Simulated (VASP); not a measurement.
A run of VASP 6.6.1 is set up as follows.

INCAR

```
SYSTEM = Si3Sb2Te
ALGO = Normal
EDIFF = 1E-6
ENCUT = 500
GGA = PE
GGA_COMPAT = .False.
ISIF = 2
ISMEAR = 0
LASPH = .True.
LCHARG = .False.
LREAL = .False.
LWAVE = .False.
NBANDS = 23
NELM = 120
PREC = Accurate
SIGMA = 0.1
```

File KPOINTS:

```
k-points
0
Gamma
  4 4 4
  0 0 0
```

The input POSCAR:

```
Si3Sb2Te
1.0
    4.0964116189      0.0000000000      0.0000000000
   -0.3519950086      5.5495426990      0.0000000000
   -1.7151037028     -2.2203733680      5.9011384759
Si Sb Te
3 2 1
Direct
    0.1546510663      0.5786271551      0.9708003946
    0.5059801642      0.9261870684      0.6652638966
    0.8332390046      0.2531485546      0.3190863395
    0.1322403853      0.0819758047      0.9738194473
    0.4645623791      0.4137026162      0.6413846727
    0.7843260104      0.7463587610      0.3046442594
```

Potentials or basis: VASP PAW PBE potentials, release 64 (Si, Sb, Te).

The run is started by

```sh
$ cat potpaw_PBE.64/Si/POTCAR potpaw_PBE.64/Sb/POTCAR potpaw_PBE.64/Te/POTCAR > POTCAR
$ mpirun -np 1 vasp_std > vasp.out
```

(1) Estimate the pressure.

(2) Predict the band gap on the k mesh.

(3) Estimate the largest force.

## Answers

(1) 2.3 GPa.

(2) zero (bands 14 and 15 overlap by 1.69 eV).

(3) 0.297 eV/Å.

Caveat: the k points lie up to 0.40 Å⁻¹ apart, too coarse for converged energies and pressures of a metal; spin-orbit coupling is left out, which moves the levels of the heavy elements.

Timing: the PBE single point behind this (6 atoms in its input) took 2.4 min (wall time) on one MPI rank of Intel Xeon 8481C. The host was shared with other jobs.
